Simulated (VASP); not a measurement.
**ZrTi2B3: single point with PBE**

Crystal: ZrTi2B3.

```
Zr Ti B
1.0
     4.80965    0.00000    0.00000
    -2.40483    4.16528    0.00000
     0.00000    0.00000    4.60430
Zr Ti B
1 2 3
Direct
  0.00000 0.00000 0.00000
  0.33333 0.66667 0.00000
  0.66667 0.33333 0.00000
  0.33333 0.66667 0.50000
  0.66667 0.33333 0.50000
  0.00000 0.00000 0.50000
```

The cell was generated, and may not be a known phase.

```yaml
Program: VASP 6.6.1
Task: single point
Functional: PBE
Potentials_or_basis: VASP PAW PBE potentials, release 64 (Zr_sv, Ti_sv, B)
Cutoff: 500 eV
k_mesh: 4 × 4 × 5
Occupations: gaussian, width 0.2 eV
Spin: no spin polarisation
Dipole_correction: no
Further_INCAR_settings: ALGO = Normal; EDIFF = 1e-06; NBANDS = 32
```

| Quantity | Value |
| --- | --- |
| Pressure | -0.1 GPa |
| Band gap on the k mesh | zero (an odd number of electrons rules out a gap without spin polarisation) |

Levels at points of the mesh, in eV from the Fermi level:
| k point | band 21 | band 22 | band 23 | band 24 | band 25 | band 26 |
| --- | --- | --- | --- | --- | --- | --- |
| (0.00, 0.00, 0.00) | -1.05 | 0.51 | 0.51 | 0.53 | 0.53 | 1.27 |
| (0.50, 0.00, 0.00) | -0.70 | -0.49 | -0.22 | -0.06 | 1.87 | 2.06 |

Wall time 40 s on 1 thread of Intel Xeon 8481C (shared host), peak memory 0.21 GiB.

Caveat: the k points lie up to 0.38 Å⁻¹ apart, too coarse for converged energies and pressures of a metal; an odd number of electrons without spin polarisation forces a metal; a magnetic or distorted state may lie lower.
